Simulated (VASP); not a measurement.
# CuO (P1) in VASP: further runs

The runs below take CuO through single point, relaxation of cell and atoms, with PBE, LDA.

Everything below comes from runs of VASP 6.6.1. Logs are shortened: lines on timing, memory, paths and dates and some standing lists are left out, and cuts for length are marked.

**1. The cell of the first run**

The typed cell holds 4 atoms: a = 2.993 Å, b = 2.993 Å, c = 5.184 Å, α = 73.22°, β = 73.22°, γ = 60.00°.

**2. Single point, PBE**

INCAR

```
  ALGO = Normal
  EDIFF = 1E-6
  ENCUT = 520
  GGA = PE
  ISIF = 2
  ISMEAR = -1
  LASPH = True
  LCHARG = False
  LREAL = False
  LWAVE = False
  NBANDS = 25
  NELM = 100
  PREC = Accurate
  SIGMA = 0.05
```

KPOINTS

```
k-points
0
Gamma
  4 4 2
```

POSCAR

```
CuO
1.0
    0.0000000000     -2.1165600000     -2.1165600000
   -2.1165600000      0.0000000000     -2.1165600000
    2.1165600000      2.1165600000     -4.2331200000
Cu O
2 2
Direct
    0.5038875400      0.4769880100      0.4880064000
    0.0038875400      0.9769880100      0.9880064000
    0.7461124600      0.7730119900      0.7619936000
    0.2461124600      0.2730119900      0.2619936000
```

Potentials or basis: VASP PAW PBE potentials, release 64 (Cu, O).

Command:

```
$ cat potpaw_PBE.64/Cu/POTCAR potpaw_PBE.64/O/POTCAR > POTCAR
$ mpirun -np 1 vasp_std > vasp.out
```

OUTCAR:

```text
EDIFF = 1E-6
   ENCUT = 520
   GGA = PE
   ISIF = 2
   ISMEAR = -1
   LASPH = True
   LREAL = False
   NELM = 100
   PREC = Accurate

 ion  position               nearest neighbor table
   1  0.504  0.477  0.488-   4 1.94   4 2.06   3 2.08   4 2.17   3 2.19   3 2.30
   2  0.004  0.977  0.988-   3 1.94   3 2.06   4 2.08   3 2.17   4 2.19   4 2.30
   3  0.746  0.773  0.762-   2 1.94   2 2.06   1 2.08   2 2.17   1 2.19   1 2.30
   4  0.246  0.273  0.262-   1 1.94   1 2.06   2 2.08   1 2.17   2 2.19   2 2.30

  LATTYP: Found a trigonal (rhomboedric) cell.
 ALAT       =     5.1844920100
 COS(alpha) =     0.8333333333

  Lattice vectors:

 A1 = (   2.1165600000,   4.2331200000,  -2.1165600000)
 A2 = (   4.2331200000,   2.1165600000,  -2.1165600000)
 A3 = (   2.1165600000,   2.1165600000,  -4.2331200000)

Analysis of symmetry for initial positions (statically):
=====================================================================
 Subroutine PRICEL returns following result:

  LATTYP: Found a face centered cubic cell.
 ALAT       =     4.2331200000

  Lattice vectors:

 A1 = (   0.0000000000,  -2.1165600000,   2.1165600000)
 A2 = (   2.1165600000,  -2.1165600000,   0.0000000000)
 A3 = (   2.1165600000,   0.0000000000,   2.1165600000)

   2 primitive cells build up your supercell.

 Routine SETGRP: Setting up the symmetry group for a
 trigonal (rhombohedral) supercell.

 Subroutine GETGRP returns: Found  1 space group operations
 (whereof  1 operations were pure point group operations)
 out of a pool of 12 trial point group operations.

The static configuration has the point symmetry C_1 .

Analysis of symmetry for dynamics (positions and initial velocities):
=====================================================================
 Subroutine PRICEL returns following result:

  LATTYP: Found a face centered cubic cell.
 ALAT       =     4.2331200000

  Lattice vectors:

 A1 = (   0.0000000000,  -2.1165600000,   2.1165600000)
 A2 = (   2.1165600000,  -2.1165600000,   0.0000000000)
 A3 = (   2.1165600000,   0.0000000000,   2.1165600000)

   2 primitive cells build up your supercell.

[... 115 lines left out ...]
   PREC   = accura    normal or accurate (medium, high low for compatibility)
   ISTART =      0    job   : 0-new  1-cont  2-samecut
   ICHARG =      2    charge: 1-file 2-atom 10-const
   ISPIN  =      1    spin polarized calculation?
   LNONCOLLINEAR =      F non collinear calculations
   LSORBIT =      F    spin-orbit coupling
   LASPH  =      T    aspherical Exc in radial PAW
   ENCUT  =  520.0 eV  38.22 Ry    6.18 a.u.   5.57  5.57  9.64*2*pi/ulx,y,z
   NELM   =    100;   NELMIN=  2; NELMDL= -5     # of ELM steps
   EDIFF  = 0.1E-05   stopping-criterion for ELM
   LREAL  =      F    real-space projection
   EDIFFG = 0.1E-04   stopping-criterion for IOM
   NSW    =      0    number of steps for IOM
   IBRION =     -1    ionic relax: 0-MD 1-quasi-New 2-CG
   NFREE  =      0    steps in history (QN), initial steepest desc. (CG)
   ISIF   =      2    stress and relaxation
   ISYM   =      2    0-nonsym 1-usesym 2-fastsym
   POTIM  = 0.5000    time-step for ionic-motion
   TEBEG  =    0.0;   TEEND  =   0.0 temperature during run
   PSTRESS=    0.0 pullay stress
   NELECT =      34.0000    total number of electrons
   NUPDOWN=      -1.0000    fix difference up-down
   EMIN   =  10.00;   EMAX   =-10.00  energy-range for DOS
   EFERMI =   0.00;   METHOD = LEGACY
   ISMEAR =    -1;   SIGMA  =   0.05  broadening in eV -4-tet -1-fermi 0-gaus
   EFERMI_NEDOS =   21; number of points for ismear=-14 and -15
   IALGO  =     38    algorithm
   IMIX   =      4    mixing-type and parameters
     AMIX     =   0.40;   BMIX     =  1.00
     AMIX_MAG =   1.60;   BMIX_MAG =  1.00
  volume/ion in A,a.u.               =       9.48        63.99
  Fermi-wavevector in a.u.,A,eV,Ry     =   1.578522  2.982973 33.902055  2.491731
  Thomas-Fermi vector in A             =   2.679040
   LORBIT       =      0    0 simple, 1 ext, 2 COOP (PROOUT), +10 PAW based schemes
   GGA     = PE    functional components
   LHFCALC =     F    Hartree Fock is set to
   AEXX    =    0.0000 exact exchange contribution
   IVDW    =     0    specifies the selected vdW correction
   LEPSILON=     F    determine dielectric tensor
   LRPA    =     F    only Hartree local field effects (RPA)
 non-spin polarized calculation
  energy-cutoff  :      520.00
  volume of cell :       37.93
 maximum number of plane-waves:      1033
 NGX is ok and might be reduce to    24

 number of electron      33.9999995 magnetization

 Free energy of the ion-electron system (eV)
  ---------------------------------------------------
  ext. energy  EPLUGINS =         0.00000000
  ---------------------------------------------------
  free energy    TOTEN  =       -18.89139407 eV

  energy without entropy =      -18.86896283  energy(sigma->0) =      -18.88017845

 E-fermi :   6.1352     XC(G=0): -12.4092

 val. band max:        6.0990901083   @ k =   0.0000   0.0000   0.5000
 cond. band min:       6.1607434240   @ k =   0.2500   0.2500   0.0000
 fundamental gap:      0.0616533157
 Fermi energy:         6.1351684807

 k-point     1 :       0.0000    0.0000    0.0000
  band No.  band energies     occupation
      1     -13.3988      2.00000
      2     -12.1387      2.00000
      3      -1.2795      2.00000
      4       1.1751      2.00000
      5       1.3735      2.00000
      6       2.7016      2.00000
[... 549 lines left out ...]
     24      17.9073      0.00000
     25      21.4585      0.00000

------------------------ aborting loop because EDIFF is reached ----------------------------------------

  FORCE on cell =-STRESS in cart. coord.  units (eV):
  Direction    XX          YY          ZZ          XY          YZ          ZX
  --------------------------------------------------------------------------------------
  -------------------------------------------------------------------------------------
  Total        1.0282473      1.1439750      1.9031172      0.0634247      0.0900051     -0.2713510
  in kB       43.4366606     48.3253898     80.3941378      2.6792749      3.8021221    -11.4627863
  external PRESSURE =      57.3853961 kB  Pullay stress =       0.0000000 kB

 VOLUME and BASIS-vectors are now :
 -----------------------------------------------------------------------------
  energy-cutoff  :      520.00
  volume of cell :       37.93
      direct lattice vectors                 reciprocal lattice vectors
     0.000000000 -2.116560000 -2.116560000     0.118116189 -0.354348566 -0.118116189
    -2.116560000  0.000000000 -2.116560000    -0.354348566  0.118116189 -0.118116189
     2.116560000  2.116560000 -4.233120000     0.118116189  0.118116189 -0.118116189

 POSITION                                       TOTAL-FORCE (eV/Angst)
 -----------------------------------------------------------------------------------
      0.02332     -0.03361     -4.14187        -0.228556      0.405885     -1.195134
      0.02332      2.08295     -6.25843        -0.228556      0.405885     -1.195134
     -0.02332      0.03361     -6.44093         0.228556     -0.405885      1.195134
     -0.02332      0.03361     -2.20781         0.228556     -0.405885      1.195134
 -----------------------------------------------------------------------------------
    total drift:                               -0.000111     -0.000934     -0.000521

  FREE ENERGIE OF THE ION-ELECTRON SYSTEM (eV)
  ---------------------------------------------------
  free  energy   TOTEN  =       -18.8913940705 eV

  energy  without entropy=      -18.8689628297  energy(sigma->0) =      -18.88017845
```

OSZICAR:

```text
N       E                     dE             d eps       ncg     rms          rms(c)
DAV:   1     0.290143302034E+03    0.29014E+03   -0.16474E+04  1072   0.223E+03
DAV:   2     0.100196696170E+02   -0.28012E+03   -0.26056E+03  1017   0.404E+02
DAV:   3    -0.233292247578E+02   -0.33349E+02   -0.31380E+02  1224   0.151E+02
DAV:   4    -0.244105139649E+02   -0.10813E+01   -0.10734E+01  1204   0.296E+01
DAV:   5    -0.244264453672E+02   -0.15931E-01   -0.15919E-01  1320   0.317E+00    0.157E+01
DAV:   6    -0.216504531625E+02    0.27760E+01   -0.31803E+01  1392   0.134E+02    0.123E+01
DAV:   7    -0.188540296359E+02    0.27964E+01   -0.82227E+00  1226   0.105E+02    0.238E+00
DAV:   8    -0.189351298644E+02   -0.81100E-01   -0.13000E+00  1133   0.802E+00    0.153E+00
DAV:   9    -0.189002723518E+02    0.34858E-01   -0.59680E-02  1654   0.797E+00    0.744E-01
DAV:  10    -0.188916666740E+02    0.86057E-02   -0.19728E-02  1596   0.377E+00    0.318E-01
DAV:  11    -0.188913531145E+02    0.31356E-03   -0.74247E-03  1466   0.737E-01    0.551E-02
DAV:  12    -0.188913580961E+02   -0.49816E-05   -0.19526E-04  1324   0.146E-01    0.389E-02
DAV:  13    -0.188914091688E+02   -0.51073E-04   -0.98095E-05  1454   0.124E-01    0.347E-02
DAV:  14    -0.188913937941E+02    0.15375E-04   -0.32314E-05  1537   0.660E-02    0.523E-03
DAV:  15    -0.188913940705E+02   -0.27644E-06   -0.54554E-06  1048   0.191E-02
   1 F= -.18891394E+02 E0= -.18880178E+02  d E =-.224312E-01
```

stdout:

```text
POSCAR found type information on POSCAR CuO
 POSCAR found :  2 types and       4 ions
 scaLAPACK will be used
 LDA part: xc-table for (Slater+PW92), standard interpolation
 -----------------------------------------------------------------------------
|                                                                             |
|           W    W    AA    RRRRR   N    N  II  N    N   GGGG   !!!           |
|           W    W   A  A   R    R  NN   N  II  NN   N  G    G  !!!           |
|           W    W  A    A  R    R  N N  N  II  N N  N  G       !!!           |
|           W WW W  AAAAAA  RRRRR   N  N N  II  N  N N  G  GGG   !            |
|           WW  WW  A    A  R   R   N   NN  II  N   NN  G    G                |
|           W    W  A    A  R    R  N    N  II  N    N   GGGG   !!!           |
|                                                                             |
|     Your reciprocal lattice and k-lattice belong to different lattice       |
|     classes:                                                                |
|                                                                             |
|        The reciprocal lattice is rhombohedral (trigonal),                   |
|        whereas your k-lattice is base-centered monoclinic.                  |
|                                                                             |
|     Results are often still useful ...                                      |
|                                                                             |
 -----------------------------------------------------------------------------

 POSCAR, INCAR and KPOINTS ok, starting setup
 FFT: planning ... GRIDC
 FFT: planning ... GRID_SOFT
 FFT: planning ... GRID
 WAVECAR not read
 entering main loop
```

It took 11 s on 1 thread of Intel Xeon 6975P-C (Granite Rapids), shared host; peak memory 0.15 GiB.

What came out:

```yaml
Free_energy: -18.8914 eV
Pressure: 5.7 GPa
Largest_force: 1.283 eV/Å
Band_gap_on_the_k_mesh: zero (bands 17 and 18 overlap by 1.11 eV)
```

Forces on the atoms (eV/Å):
```
Cu  -0.229  0.406 -1.195
Cu  -0.229  0.406 -1.195
O    0.229 -0.406  1.195
O    0.229 -0.406  1.195
```

Stress tensor (GPa, compression positive):
```
 4.34  0.27 -1.15
 0.27  4.83  0.38
-1.15  0.38  8.04
```

Caveat: the k points lie up to 0.64 Å⁻¹ apart, too coarse for converged energies and pressures of a metal; semilocal functionals often make such compounds metallic where correlation or magnetic order opens a gap, which also shifts bond lengths; forces of over 1 eV/Å act on the atoms, so gaps and moduli don't describe the material at rest. With open d or f shells a metallic result of PBE can be an artefact of self-interaction; +U or a hybrid may open a gap.

**3. Single point, PBE**

This run uses another cell than the first one, of 9.10 Å³/atom.

INCAR

```
SYSTEM = CuO
PREC = Accurate
ENCUT = 520
EDIFF = 1E-7
ISMEAR = -1
SIGMA = 0.05
LREAL = .FALSE.
LASPH = .TRUE.
NELM = 80
ALGO = Normal
ISIF = 2
LWAVE = .FALSE.
LCHARG = .FALSE.
GGA = PE
NBANDS = 25
```

KPOINTS

```
regular mesh
0
G
  10 10 6
  0 0 0
```

POSCAR

```
CuO
1.0
    0.0000000000     -2.0879543312     -2.0879543312
   -2.0879543312      0.0000000000     -2.0879543312
    2.0879543312      2.0879543312     -4.1759086624
Cu O
2 2
Direct
    0.5038875400      0.4769880100      0.4880064000
    0.0038875400      0.9769880100      0.9880064000
    0.7461124600      0.7730119900      0.7619936000
    0.2461124600      0.2730119900      0.2619936000
```

Potentials or basis: VASP PAW PBE potentials, release 64 (Cu, O).

Command:

```
$ cat potpaw_PBE.64/Cu/POTCAR potpaw_PBE.64/O/POTCAR > POTCAR
$ mpirun -np 1 vasp_std > vasp.out
```

OUTCAR:

```text
SYSTEM = CuO
   PREC = Accurate
   ENCUT = 520
   EDIFF = 1E-7
   ISMEAR = -1
   LREAL = .FALSE.
   LASPH = .TRUE.
   NELM = 80
   ISIF = 2
   GGA = PE

 ion  position               nearest neighbor table
   1  0.504  0.477  0.488-   4 1.91   4 2.03   3 2.05   4 2.14   3 2.16   3 2.27
   2  0.004  0.977  0.988-   3 1.91   3 2.03   4 2.05   3 2.14   4 2.16   4 2.27
   3  0.746  0.773  0.762-   2 1.91   2 2.03   1 2.05   2 2.14   1 2.16   1 2.27
   4  0.246  0.273  0.262-   1 1.91   1 2.03   2 2.05   1 2.14   2 2.16   2 2.27

  LATTYP: Found a trigonal (rhomboedric) cell.
 ALAT       =     5.1144227177
 COS(alpha) =     0.8333333333

  Lattice vectors:

 A1 = (   2.0879543312,   4.1759086624,  -2.0879543312)
 A2 = (   4.1759086624,   2.0879543312,  -2.0879543312)
 A3 = (   2.0879543312,   2.0879543312,  -4.1759086624)

Analysis of symmetry for initial positions (statically):
=====================================================================
 Subroutine PRICEL returns following result:

  LATTYP: Found a face centered cubic cell.
 ALAT       =     4.1759086624

  Lattice vectors:

 A1 = (   0.0000000000,  -2.0879543312,   2.0879543312)
 A2 = (   2.0879543312,  -2.0879543312,  -0.0000000000)
 A3 = (   2.0879543312,   0.0000000000,   2.0879543312)

   2 primitive cells build up your supercell.

 Routine SETGRP: Setting up the symmetry group for a
 trigonal (rhombohedral) supercell.

 Subroutine GETGRP returns: Found  1 space group operations
 (whereof  1 operations were pure point group operations)
 out of a pool of 12 trial point group operations.

The static configuration has the point symmetry C_1 .

Analysis of symmetry for dynamics (positions and initial velocities):
=====================================================================
 Subroutine PRICEL returns following result:

  LATTYP: Found a face centered cubic cell.
 ALAT       =     4.1759086624

  Lattice vectors:
[... 153 lines left out ...]
   IALGO  =     38    algorithm
   IMIX   =      4    mixing-type and parameters
     AMIX     =   0.40;   BMIX     =  1.00
     AMIX_MAG =   1.60;   BMIX_MAG =  1.00
  volume/ion in A,a.u.               =       9.10        61.43
  Fermi-wavevector in a.u.,A,eV,Ry     =   1.600148  3.023841 34.837357  2.560474
  Thomas-Fermi vector in A             =   2.697329
   LORBIT       =      0    0 simple, 1 ext, 2 COOP (PROOUT), +10 PAW based schemes
   GGA     = PE    functional components
   LHFCALC =     F    Hartree Fock is set to
   AEXX    =    0.0000 exact exchange contribution
   IVDW    =     0    specifies the selected vdW correction
   LEPSILON=     F    determine dielectric tensor
   LRPA    =     F    only Hartree local field effects (RPA)
 non-spin polarized calculation
  energy-cutoff  :      520.00
  volume of cell :       36.41
 maximum number of plane-waves:      1007
 NGX is ok and might be reduce to    24

 number of electron      33.9999981 magnetization

 Free energy of the ion-electron system (eV)
  ---------------------------------------------------
  ext. energy  EPLUGINS =         0.00000000
  ---------------------------------------------------
  free energy    TOTEN  =       -18.73973365 eV

  energy without entropy =      -18.71501334  energy(sigma->0) =      -18.72737350

 E-fermi :   6.8227     XC(G=0): -12.6500

 val. band max:        6.8222003748   @ k =   0.1000   0.0000   0.3333
 cond. band min:       6.8240661045   @ k =  -0.2000   0.1000  -0.0000
 fundamental gap:      0.0018657297
 Fermi energy:         6.8227200609

 k-point     1 :       0.0000    0.0000    0.0000
  band No.  band energies     occupation
      1     -13.1966      2.00000
      2     -11.8193      2.00000
      3      -1.0921      2.00000
      4       1.4805      2.00000
      5       1.6557      2.00000
      6       3.1089      2.00000
[... 661 lines left out ...]
     24      18.3982      0.00000
     25      21.0337      0.00000

 [... further k-points ...]

------------------------ aborting loop because EDIFF is reached ----------------------------------------

  FORCE on cell =-STRESS in cart. coord.  units (eV):
  Direction    XX          YY          ZZ          XY          YZ          ZX
  --------------------------------------------------------------------------------------
  -------------------------------------------------------------------------------------
  Total        2.5790091      2.7881397      4.8058644      0.0705997      0.3169453     -0.2123258
  in kB      113.4855284    122.6880152    211.4750425      3.1066387     13.9467130     -9.3430844
  external PRESSURE =     149.2161954 kB  Pullay stress =       0.0000000 kB

 VOLUME and BASIS-vectors are now :
 -----------------------------------------------------------------------------
  energy-cutoff  :      520.00
  volume of cell :       36.41
      direct lattice vectors                 reciprocal lattice vectors
     0.000000000 -2.087954331 -2.087954331     0.119734420 -0.359203259 -0.119734420
    -2.087954331  0.000000000 -2.087954331    -0.359203259  0.119734420 -0.119734420
     2.087954331  2.087954331 -4.175908662     0.119734420  0.119734420 -0.119734420

 POSITION                                       TOTAL-FORCE (eV/Angst)
 -----------------------------------------------------------------------------------
      0.02301     -0.03316     -4.08589        -0.275810      0.395906     -1.408672
      0.02301      2.05480     -6.17385        -0.275810      0.395906     -1.408672
     -0.02301      0.03316     -6.35388         0.275810     -0.395906      1.408672
     -0.02301      0.03316     -2.17797         0.275810     -0.395906      1.408672
 -----------------------------------------------------------------------------------
    total drift:                                0.000290     -0.000481     -0.000510

  FREE ENERGIE OF THE ION-ELECTRON SYSTEM (eV)
  ---------------------------------------------------
  free  energy   TOTEN  =       -18.7397336545 eV

  energy  without entropy=      -18.7150133373  energy(sigma->0) =      -18.72737350
```

Run time: 2.2 min. Hardware: 1 thread of Intel Xeon 6975P-C (Granite Rapids), shared host; peak memory 0.33 GiB.

What came out:

```yaml
Free_energy: -18.7397 eV
Pressure: 14.9 GPa
Largest_force: 1.489 eV/Å
Band_gap_on_the_k_mesh: zero (bands 17 and 18 overlap by 1.19 eV)
```

Forces on the atoms (eV/Å):
```
Cu  -0.276  0.396 -1.409
Cu  -0.276  0.396 -1.409
O    0.276 -0.396  1.409
O    0.276 -0.396  1.409
```

Stress tensor (GPa, compression positive):
```
11.35  0.31 -0.93
 0.31 12.27  1.39
-0.93  1.39 21.15
```

Caveat: the stress differs along the axes, from 11 to 21 GPa; semilocal functionals often make such compounds metallic where correlation or magnetic order opens a gap, which also shifts bond lengths; forces of over 1 eV/Å act on the atoms, so gaps and moduli don't describe the material at rest.

[end of part 1 of 2]

The gap in the log of VASP goes by the Fermi energy; the results here count the filled bands.